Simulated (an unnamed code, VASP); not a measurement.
Pt3F2 in VASP and in the unnamed code

```
Pt F
1.0
     3.53928    2.04341    1.82276
    -3.53928    2.04341    1.82276
     0.00000   -4.08681    1.82276
Pt F
3 2
Direct
  0.00000 0.50000 0.00000
  0.50000 0.00000 0.00000
  0.00000 0.00000 0.50000
  0.72435 0.72435 0.72435
  0.27565 0.27565 0.27565
```

Change from the starting cell: ordered vacancies on the cation sites of cuprite (R-3m, No. 166).

Alike in both runs: functional PBE; k mesh 12 × 12 × 12; occupations gaussian, width 0.1 eV; no spin polarisation.

The unnamed code relaxed the structure, and its values are those at the end. VASP's run is a single point on that final structure, the one shown.

|  | VASP | unnamed code |
| --- | --- | --- |
| version | VASP 6.6.1 | unnamed code |
| potentials or method | VASP PAW PBE potentials, release 64 (Pt_sv_GW, F) | scalar-relativistic, plane waves, PAW |
| plane-wave cutoff (eV) | 700 | 420 |
| valence electrons in the cell | 68 | 68 |

The unnamed code gave:

| Quantity | Value |
| --- | --- |
| gap on the k mesh at the Fermi level (eV) | none |
| pressure (GPa) | 0.0 |

Problem. What did VASP give for the same quantities?

Solution. gap on the k mesh at the Fermi level (eV): none; pressure (GPa): -0.2.

A gap of «none» marks a metal or a gap that the smearing closes.

Spin-orbit coupling is off throughout.

Cost of the runs:

- unnamed code: 155 s of wall time on 1 thread of an AMD EPYC 7R13 (Zen 3), started by `dft run input.yaml --threads 1 --pin off --max-ram 2048MiB --backend cpu --events-out ev --progress --plain --runs-dir out`.

Each run was timed once on a host shared with other jobs, which can slow it. The unnamed code's time covers its whole relaxation, of 7 steps. The unnamed code was a development build. These times show the scale of the cost.
